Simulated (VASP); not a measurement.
# BeCd2Se3 (P-4m2) in VASP: further runs

Runs on BeCd2Se3. Level: PBE. Tasks: single point, relaxation of cell and atoms.

All numbers are computed with VASP 6.6.1; they aren't measurements. Logs are shortened: lines on timing, memory, paths and dates and some standing lists are left out, and cuts for length are marked.

### Step 1. The cell of the first run

It takes space group P-4m2 (No. 115, tetragonal). Conventional cell: a = 5.265 Å, b = 5.265 Å, c = 5.171 Å, α = 90.00°, β = 90.00°, γ = 90.00°. Within 3.4 Å of Be (site symmetry -4m2) lie 2 Se at 2.59 Å and 4 Cd at 2.95 Å. Cd (site symmetry 2mm) has 6 Se at 2.92 to 2.95 Å and 2 Be at 2.95 Å within 3.8 Å. Se (site symmetry -4m2) has 2 Se at 2.59 Å and 4 Cd at 2.92 Å within 3.4 Å. Within 3.4 Å of Se (site symmetry -4m2) lie 2 Be at 2.59 Å and 4 Cd at 2.92 Å. Se (site symmetry -4m2) has 2 Se at 2.59 Å and 4 Cd at 2.95 Å within 3.4 Å.

The cell was generated, and may not be a known phase.

### Step 2. Single point, PBE

INCAR reads:

```
SYSTEM = BeCd2Se3
  ALGO = Normal
  EDIFF = 1E-6
  ENCUT = 520
  GGA = PE
  ISIF = 2
  ISMEAR = 0
  LASPH = .TRUE.
  LCHARG = .FALSE.
  LREAL = .FALSE.
  LWAVE = .FALSE.
  NBANDS = 31
  NELM = 60
  PREC = Accurate
  SIGMA = 0.1
```

KPOINTS reads:

```
k-points
0
G
  8 8 8
  0 0 0
```

POSCAR reads:

```
BeCd2Se3
1.0
    5.2654456027      0.0000000000      0.0000000000
    0.0000000000      5.2654456027      0.0000000000
    0.0000000000      0.0000000000      5.1714061065
Be Cd Se
1 2 3
Direct
    0.0000000000      0.0000000000      0.5000000000
    0.0000000000      0.5000000000      0.2441601489
    0.5000000000      0.0000000000      0.7558398511
    0.5000000000      0.5000000000      0.0000000000
    0.0000000000      0.0000000000      0.0000000000
    0.5000000000      0.5000000000      0.5000000000
```

Potentials or basis: VASP PAW PBE potentials, release 64 (Be, Cd, Se).

On the command line:

```console
cat potpaw_PBE.64/Be/POTCAR potpaw_PBE.64/Cd/POTCAR potpaw_PBE.64/Se/POTCAR > POTCAR
mpirun -np 1 vasp_std > vasp.out
```

OUTCAR:

```text
SYSTEM = BeCd2Se3
   EDIFF = 1E-6
   ENCUT = 520
   GGA = PE
   ISIF = 2
   ISMEAR = 0
   LASPH = .TRUE.
   LREAL = .FALSE.
   NELM = 60
   PREC = Accurate

 ion  position               nearest neighbor table
   1  0.000  0.000  0.500-   5 2.59   5 2.59   2 2.95   3 2.95   2 2.95   3 2.95
   2  0.000  0.500  0.244-   4 2.92   5 2.92   5 2.92   4 2.92   1 2.95   1 2.95   6 2.95   6 2.95

   3  0.500  0.000  0.756-   4 2.92   5 2.92   4 2.92   5 2.92   1 2.95   6 2.95   1 2.95   6 2.95

   4  0.500  0.500  0.000-   6 2.59   6 2.59   2 2.92   3 2.92   3 2.92   2 2.92
   5  0.000  0.000  0.000-   1 2.59   1 2.59   3 2.92   2 2.92   2 2.92   3 2.92
   6  0.500  0.500  0.500-   4 2.59   4 2.59   2 2.95   3 2.95   3 2.95   2 2.95

  LATTYP: Found a simple tetragonal cell.
 ALAT       =     5.2654456027
 C/A-ratio  =     0.9821402587

  Lattice vectors:

 A1 = (   5.2654456027,   0.0000000000,   0.0000000000)
 A2 = (   0.0000000000,   5.2654456027,   0.0000000000)
 A3 = (   0.0000000000,   0.0000000000,   5.1714061065)

Analysis of symmetry for initial positions (statically):
=====================================================================
 Subroutine PRICEL returns:
 Original cell was already a primitive cell.

 Routine SETGRP: Setting up the symmetry group for a
 simple tetragonal supercell.

 Subroutine GETGRP returns: Found  8 space group operations
 (whereof  8 operations were pure point group operations)
 out of a pool of 16 trial point group operations.

The static configuration has the point symmetry D_2d.

Analysis of symmetry for dynamics (positions and initial velocities):
=====================================================================
 Subroutine PRICEL returns:
 Original cell was already a primitive cell.

 Routine SETGRP: Setting up the symmetry group for a
 simple tetragonal supercell.

 Subroutine GETGRP returns: Found  8 space group operations
 (whereof  8 operations were pure point group operations)
 out of a pool of 16 trial point group operations.

The dynamic configuration has the point symmetry D_2d.

 Subroutine INISYM returns: Found  8 space group operations
 (whereof  8 operations are pure point group operations),
 and found     1 'primitive' translations

----------------------------------------------------------------------------------------

                                     Primitive cell

  volume of cell :     143.3768
[... 94 lines left out ...]
   LASPH  =      T    aspherical Exc in radial PAW
   ENCUT  =  520.0 eV  38.22 Ry    6.18 a.u.   9.79  9.79  9.62*2*pi/ulx,y,z
   NELM   =     60;   NELMIN=  2; NELMDL= -5     # of ELM steps
   EDIFF  = 0.1E-05   stopping-criterion for ELM
   LREAL  =      F    real-space projection
   EDIFFG = 0.1E-04   stopping-criterion for IOM
   NSW    =      0    number of steps for IOM
   IBRION =     -1    ionic relax: 0-MD 1-quasi-New 2-CG
   NFREE  =      0    steps in history (QN), initial steepest desc. (CG)
   ISIF   =      2    stress and relaxation
   ISYM   =      2    0-nonsym 1-usesym 2-fastsym
   POTIM  = 0.5000    time-step for ionic-motion
   TEBEG  =    0.0;   TEEND  =   0.0 temperature during run
   PSTRESS=    0.0 pullay stress
   NELECT =      44.0000    total number of electrons
   NUPDOWN=      -1.0000    fix difference up-down
   EMIN   =  10.00;   EMAX   =-10.00  energy-range for DOS
   EFERMI =   0.00;   METHOD = LEGACY
   ISMEAR =     0;   SIGMA  =   0.10  broadening in eV -4-tet -1-fermi 0-gaus
   EFERMI_NEDOS =   21; number of points for ismear=-14 and -15
   IALGO  =     38    algorithm
   IMIX   =      4    mixing-type and parameters
     AMIX     =   0.40;   BMIX     =  1.00
     AMIX_MAG =   1.60;   BMIX_MAG =  1.00
  volume/ion in A,a.u.               =      23.90       161.26
  Fermi-wavevector in a.u.,A,eV,Ry     =   1.104247  2.086724 16.590409  1.219361
  Thomas-Fermi vector in A             =   2.240717
   LORBIT       =      0    0 simple, 1 ext, 2 COOP (PROOUT), +10 PAW based schemes
   GGA     = PE    functional components
   LHFCALC =     F    Hartree Fock is set to
   AEXX    =    0.0000 exact exchange contribution
   IVDW    =     0    specifies the selected vdW correction
   LEPSILON=     F    determine dielectric tensor
   LRPA    =     F    only Hartree local field effects (RPA)
 non-spin polarized calculation
 Gauss-broadening in eV      SIGMA  =   0.10
  energy-cutoff  :      520.00
  volume of cell :      143.38
 maximum number of plane-waves:      3886
 NGX is ok and might be reduce to    40

 number of electron      44.0000012 magnetization

 Free energy of the ion-electron system (eV)
  ---------------------------------------------------
  ext. energy  EPLUGINS =         0.00000000
  ---------------------------------------------------
  free energy    TOTEN  =       -14.65895633 eV

  energy without entropy =      -14.64986053  energy(sigma->0) =      -14.65440843

 E-fermi :   2.6369     XC(G=0):  -9.3896

 val. band max:        2.5950488034   @ k =   0.3750   0.3750   0.2500
 cond. band min:       2.6370318092   @ k =   0.2500   0.2500   0.5000
 fundamental gap:      0.0419830059
 Fermi energy:         2.6368858796

 k-point     1 :       0.0000    0.0000    0.0000
  band No.  band energies     occupation
      1     -12.0428      2.00000
      2     -10.4064      2.00000
      3      -8.2758      2.00000
      4      -6.1660      2.00000
      5      -5.9757      2.00000
      6      -5.9757      2.00000
[... 805 lines left out ...]
     30       8.3607      0.00000
     31       8.9656      0.00000

 [... further k-points ...]
[... 5 lines left out ...]
  --------------------------------------------------------------------------------------
  -------------------------------------------------------------------------------------
  Total        0.2056924      0.2056924      0.1170581      0.0000000     -0.0000000      0.0000000
  in kB        2.2985291      2.2985291      1.3080761      0.0000000     -0.0000000      0.0000000
  external PRESSURE =       1.9683781 kB  Pullay stress =       0.0000000 kB

 VOLUME and BASIS-vectors are now :
 -----------------------------------------------------------------------------
  energy-cutoff  :      520.00
  volume of cell :      143.38
      direct lattice vectors                 reciprocal lattice vectors
     5.265445603  0.000000000  0.000000000     0.189917450  0.000000000  0.000000000
     0.000000000  5.265445603  0.000000000     0.000000000  0.189917450  0.000000000
     0.000000000  0.000000000  5.171406107     0.000000000  0.000000000  0.193371006

 POSITION                                       TOTAL-FORCE (eV/Angst)
 -----------------------------------------------------------------------------------
      0.00000      0.00000      2.58570         0.000000      0.000000      0.000000
      0.00000      2.63272      1.26265        -0.000000      0.000000      0.010048
      2.63272      0.00000      3.90875        -0.000000      0.000000     -0.010048
      2.63272      2.63272      0.00000        -0.000000     -0.000000      0.000000
      0.00000      0.00000      0.00000         0.000000      0.000000      0.000000
      2.63272      2.63272      2.58570        -0.000000     -0.000000      0.000000
 -----------------------------------------------------------------------------------
    total drift:                               -0.000000      0.000000     -0.000000

  FREE ENERGIE OF THE ION-ELECTRON SYSTEM (eV)
  ---------------------------------------------------
  free  energy   TOTEN  =       -14.6589563336 eV

  energy  without entropy=      -14.6498605290  energy(sigma->0) =      -14.65440843
```

stdout:

```text
POSCAR found type information on POSCAR BeCdSe
 POSCAR found :  3 types and       6 ions
 scaLAPACK will be used
 LDA part: xc-table for (Slater+PW92), standard interpolation
 POSCAR, INCAR and KPOINTS ok, starting setup
 FFT: planning ... GRIDC
 FFT: planning ... GRID_SOFT
 FFT: planning ... GRID
 WAVECAR not read
 entering main loop
```

Wall time 97 s (1 thread of Intel Xeon 6975P-C (Granite Rapids), shared host); peak memory 0.44 GiB.

Results:

* Free energy: -14.6590 eV
* Pressure: 0.2 GPa
* Largest force: 0.010 eV/Å
* Band gap on the k mesh: zero (bands 22 and 23 overlap by 1.49 eV)

Forces on the atoms (eV/Å):
```
Be   0.000  0.000  0.000
Cd   0.000  0.000  0.010
Cd   0.000  0.000 -0.010
Se   0.000  0.000  0.000
Se   0.000  0.000  0.000
Se   0.000  0.000  0.000
```

### Step 3. Relaxation of cell and atoms, PBE

This run uses another cell than the first one, of 26.57 Å³/atom.

INCAR reads:

```
PREC = Accurate
ENCUT = 600
EDIFF = 1E-7
ISMEAR = 0
SIGMA = 0.1
LREAL = F
LASPH = T
NELM = 60
ALGO = Normal
ISIF = 3
LWAVE = F
LCHARG = F
GGA = PE
IBRION = 2
NSW = 90
EDIFFG = -0.04
```

KPOINTS reads:

```
Automatic mesh
0
Gamma
  4 4 4
```

POSCAR reads:

```
BeCd2Se3
1.0
    4.8193075700      0.0000000000      0.0000000000
    0.0000000000      4.8193075700      0.0000000000
    0.0000000000      0.0000000000      6.8630527100
Be Cd Se
1 2 3
Direct
    0.0000000000      0.0000000000      0.5000000000
    0.0000000000      0.5000000000      0.2679100000
    0.5000000000      0.0000000000      0.7320900000
    0.5000000000      0.5000000000      0.0000000000
    0.0000000000      0.0000000000      0.0000000000
    0.5000000000      0.5000000000      0.5000000000
```

Potentials or basis: VASP PAW PBE potentials, release 64 (Be, Cd, Se).

On the command line:

```console
cat potpaw_PBE.64/Be/POTCAR potpaw_PBE.64/Cd/POTCAR potpaw_PBE.64/Se/POTCAR > POTCAR
mpirun -np 1 vasp_std > vasp.out
```

OUTCAR:

```text
PREC = Accurate
   ENCUT = 600
   EDIFF = 1E-7
   ISMEAR = 0
   LREAL = F
   LASPH = T
   NELM = 60
   ISIF = 3
   GGA = PE
   IBRION = 2
   NSW = 90
   EDIFFG = -0.04

 ion  position               nearest neighbor table
   1  0.000  0.000  0.500-   2 2.89   3 2.89   2 2.89   3 2.89
   2  0.000  0.500  0.268-   1 2.89   6 2.89   1 2.89   6 2.89   5 3.03   5 3.03   4 3.03   4 3.03

   3  0.500  0.000  0.732-   1 2.89   6 2.89   6 2.89   1 2.89   4 3.03   5 3.03   4 3.03   5 3.03

   4  0.500  0.500  0.000-   2 3.03   3 3.03   3 3.03   2 3.03
   5  0.000  0.000  0.000-   2 3.03   3 3.03   2 3.03   3 3.03
   6  0.500  0.500  0.500-   2 2.89   3 2.89   3 2.89   2 2.89

  LATTYP: Found a simple tetragonal cell.
 ALAT       =     4.8193075700
 C/A-ratio  =     1.4240744361

  Lattice vectors:

 A1 = (   4.8193075700,   0.0000000000,   0.0000000000)
 A2 = (   0.0000000000,   4.8193075700,   0.0000000000)
 A3 = (   0.0000000000,   0.0000000000,   6.8630527100)

Analysis of symmetry for initial positions (statically):
=====================================================================
 Subroutine PRICEL returns:
 Original cell was already a primitive cell.

 Routine SETGRP: Setting up the symmetry group for a
 simple tetragonal supercell.

 Subroutine GETGRP returns: Found  8 space group operations
 (whereof  8 operations were pure point group operations)
 out of a pool of 16 trial point group operations.

The static configuration has the point symmetry D_2d.

Analysis of symmetry for dynamics (positions and initial velocities):
=====================================================================
 Subroutine PRICEL returns:
 Original cell was already a primitive cell.

 Routine SETGRP: Setting up the symmetry group for a
 simple tetragonal supercell.
[... 124 lines left out ...]
   IMIX   =      4    mixing-type and parameters
     AMIX     =   0.40;   BMIX     =  1.00
     AMIX_MAG =   1.60;   BMIX_MAG =  1.00
  volume/ion in A,a.u.               =      26.57       179.28
  Fermi-wavevector in a.u.,A,eV,Ry     =   1.065934  2.014323 15.459138  1.136215
  Thomas-Fermi vector in A             =   2.201502
   LORBIT       =      0    0 simple, 1 ext, 2 COOP (PROOUT), +10 PAW based schemes
   GGA     = PE    functional components
   LHFCALC =     F    Hartree Fock is set to
   AEXX    =    0.0000 exact exchange contribution
   IVDW    =     0    specifies the selected vdW correction
   LEPSILON=     F    determine dielectric tensor
   LRPA    =     F    only Hartree local field effects (RPA)
 conjugate gradient relaxation of ions
 non-spin polarized calculation
 Gauss-broadening in eV      SIGMA  =   0.10
  energy-cutoff  :      600.00
  volume of cell :      159.40
 maximum number of plane-waves:      5359
 NGX is ok and might be reduce to    40

--------------------------------------- Ionic step        1  -------------------------------------------

 number of electron      43.9999991 magnetization

 Free energy of the ion-electron system (eV)
  ---------------------------------------------------
  ext. energy  EPLUGINS =         0.00000000
  ---------------------------------------------------
  free energy    TOTEN  =       -13.53865014 eV

  energy without entropy =      -13.50846160  energy(sigma->0) =      -13.52355587

------------------------ aborting loop because EDIFF is reached ----------------------------------------

  FORCE on cell =-STRESS in cart. coord.  units (eV):
  Direction    XX          YY          ZZ          XY          YZ          ZX
  --------------------------------------------------------------------------------------
  -------------------------------------------------------------------------------------
  Total       -4.3687105     -4.3687105     -4.3836861      0.0000000      0.0000000      0.0000000
  in kB      -43.9113944    -43.9113944    -44.0619194      0.0000000      0.0000000      0.0000000
  external PRESSURE =     -43.9615694 kB  Pullay stress =       0.0000000 kB
[... 101 lines left out ...]
  FREE ENERGIE OF THE ION-ELECTRON SYSTEM (eV)
  ---------------------------------------------------
  free  energy   TOTEN  =       -13.8060838884 eV

  energy  without entropy=      -13.7777639388  energy(sigma->0) =      -13.79192391

[... ionic steps 4 to 19 ...]

--------------------------------------- Ionic step       20  -------------------------------------------

 number of electron      44.0000004 magnetization

------------------------ aborting loop because EDIFF is reached ----------------------------------------
[... 75 lines left out ...]
--------------------------------------- Ionic step       22  -------------------------------------------

 number of electron      44.0000009 magnetization

 Free energy of the ion-electron system (eV)
  ---------------------------------------------------
  ext. energy  EPLUGINS =         0.00000000
  ---------------------------------------------------
  free energy    TOTEN  =       -14.70305948 eV

  energy without entropy =      -14.69483091  energy(sigma->0) =      -14.69894520

 E-fermi :   2.4946     XC(G=0):  -9.3859

 val. band max:        2.4152601599   @ k =   0.0000   0.0000   0.2500
 cond. band min:       2.5225146440   @ k =   0.5000   0.0000   0.0000
 fundamental gap:      0.1072544841
 Fermi energy:         2.4946157755

 k-point     1 :       0.0000    0.0000    0.0000
  band No.  band energies     occupation
      1     -11.7435      2.00000
      2     -10.4145      2.00000
      3      -8.3674      2.00000
      4      -6.1768      2.00000
      5      -6.0441      2.00000
      6      -6.0441      2.00000
[... 544 lines left out ...]
  FREE ENERGIE OF THE ION-ELECTRON SYSTEM (eV)
  ---------------------------------------------------
  free  energy   TOTEN  =       -14.7030594847 eV

  energy  without entropy=      -14.6948309132  energy(sigma->0) =      -14.69894520

 reached required accuracy - stopping structural energy minimisation
```

Run time: 11 min. Hardware: 1 thread of Intel Xeon 6975P-C (Granite Rapids), shared host; peak memory 0.35 GiB.

What came out:

```
Free energy                           : -14.7031 eV
Relaxed volume                        : 23.91 Å³/atom
Relaxed cell                          : a = 5.197 Å, b = 5.197 Å, c = 5.310 Å, α = 90.00°, β = 90.00°, γ = 90.00°
Space group after relaxing (to 0.1 Å) : P-4m2 (No. 115)
Energy gained by relaxing             : 194.1 meV/atom
Ionic steps                           : 22
Pressure after relaxing               : 0.1 GPa
Largest force after relaxing          : 0.009 eV/Å
Band gap on the k mesh                : zero (bands 22 and 23 overlap by 0.60 eV)
```

Forces on the atoms (eV/Å):
```
Be   0.000  0.000  0.000
Cd   0.000  0.000  0.009
Cd   0.000  0.000 -0.009
Se   0.000  0.000  0.000
Se   0.000  0.000  0.000
Se   0.000  0.000  0.000
```

Step by step:
```
step  energy change (eV)  largest force (eV/Å)  pressure (GPa)  volume (Å³)
   1              0.0000                0.4503           -4.40       159.40
   2             -0.2671                0.3382           -0.04       143.17
   3             -0.2674                0.3323            0.15       142.65
   4             -0.2782                0.2792            0.15       142.77
   5             -0.3005                0.1120            0.19       143.10
   6             -0.2972                0.2204            0.51       143.76
   7             -0.3069                0.0560            0.29       143.41
   8             -0.3145                0.0506           -0.41       145.52
   9             -0.3147                0.0478           -0.52       145.85
  10             -0.3232                0.0490           -0.34       145.35
  11             -0.3672                0.0693            0.21       143.73
  12             -0.7578                0.0756            1.33       139.90
  13             -0.6110                0.4015            8.06       129.74
  14             -1.0209                0.1366            2.78       136.46
  15             -1.0474                0.1727            4.10       134.18
  16             -1.0525                0.1618            3.83       134.58
  17             -1.1207                0.0965            2.15       138.05
  18             -1.1570                0.0203           -0.66       145.27
  19             -1.1598                0.0019           -0.15       143.80
  20             -1.1598                0.0048           -0.08       143.61
  21             -1.1621                0.0053           -0.05       143.57
  22             -1.1644                0.0088            0.06       143.45
```

Final structure:
```yaml
crystal:
  lattice:
    - [5.19741, 0.00000, 0.00000]
    - [0.00000, 5.19741, 0.00000]
    - [0.00000, 0.00000, 5.31046]
  atoms:
    - { symbol: Be, position: [0.00000, 0.00000, 0.50000] }
    - { symbol: Cd, position: [0.00000, 0.50000, 0.23485] }
    - { symbol: Cd, position: [0.50000, 0.00000, 0.76515] }
    - { symbol: Se, position: [0.50000, 0.50000, 0.00000] }
    - { symbol: Se, position: [0.00000, 0.00000, 0.00000] }
    - { symbol: Se, position: [0.50000, 0.50000, 0.50000] }
```

Caveat: semilocal functionals underestimate gaps, and a narrow one can read as zero; a cell axis changed by over 15 % at a fixed basis, so the end point is rough.

The gap in the log of VASP goes by the Fermi energy; the results here count the filled bands.